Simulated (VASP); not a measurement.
CoSi, 20 atoms in the cell. The cell holds a slab with vacuum, 20 atoms: a = 4.386 Å, b = 4.386 Å, c = 24.687 Å, α = 90.00°, β = 90.00°, γ = 90.00°. 

| Quantity | Value |
| --- | --- |
| Program | VASP 6.6.1 |
| Task | single point |
| Functional | PBEsol |
| Potentials or basis | VASP PAW PBE potentials, release 64 (Co, Si) |
| Cutoff | 520 eV |
| k mesh | 8 × 8 × 1 |
| Occupations | gaussian, width 0.1 eV |
| Spin | no spin polarisation |
| Dipole correction | yes |
| Further INCAR settings | LREAL = Auto; ALGO = Normal; EDIFF = 1e-06; NBANDS = 81 |

Potentials or basis: VASP PAW PBE potentials, release 64 (Co, Si).

Launch:

```bash
$ cat potpaw_PBE.64/Co/POTCAR potpaw_PBE.64/Si/POTCAR > POTCAR
$ mpirun -np 1 vasp_std > vasp.out
```

Hardware: 1 thread of Intel(R) Xeon(R) Platinum 8375C CPU @ 2.90GHz (Ice Lake) (shared host).

Problem. Estimate the wall time of this run.

Solution. It took 64 min on 1 thread of Intel(R) Xeon(R) Platinum 8375C CPU @ 2.90GHz (Ice Lake) (shared host), peak memory 0.9 GiB. Counts: scf iterations 42, k points 25.
